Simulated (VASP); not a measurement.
Input of a VASP 6.6.1 run:

INCAR

```
SYSTEM = Ni
  PREC = Accurate
  ENCUT = 520
  EDIFF = 1E-7
  ISMEAR = -1
  SIGMA = 0.1
  LREAL = .FALSE.
  LASPH = .TRUE.
  NELM = 80
  ALGO = Normal
  ISIF = 2
  LWAVE = .FALSE.
  LCHARG = .FALSE.
  GGA = RE
  NBANDS = 11
```

File KPOINTS:

```
regular mesh
0
G
  18 18 18
  0 0 0
```

Contents of POSCAR:

```
Ni
1.0
   -1.3488209083      1.3488209083      1.3488209083
    1.3488209083     -1.3488209083      1.3488209083
    1.3488209083      1.3488209083     -1.3488209083
Ni
1
Direct
    0.0000000000      0.0000000000      0.0000000000
```

Potentials or basis: VASP PAW PBE potentials, release 64 (Ni).

Run with:

```bash
$ cat potpaw_PBE.64/Ni/POTCAR > POTCAR
$ mpirun -np 1 vasp_std > vasp.out
```

(1) What does it give for the band gap on the k mesh?

(2) Predict the pressure.

Answers

(1) zero (band 5 reaches 11.28 eV, above the bottom of band 6 at 10.09 eV).

(2) 31.4 GPa.

Caveat: the PAW data sets were made with another functional, which shifts forces and pressure a little; the run has no spin polarisation.

Time and hardware: the revPBE single point behind this took 23 s of wall time on one MPI rank of Intel Xeon 8259CL. The host was shared, so the time is rough.
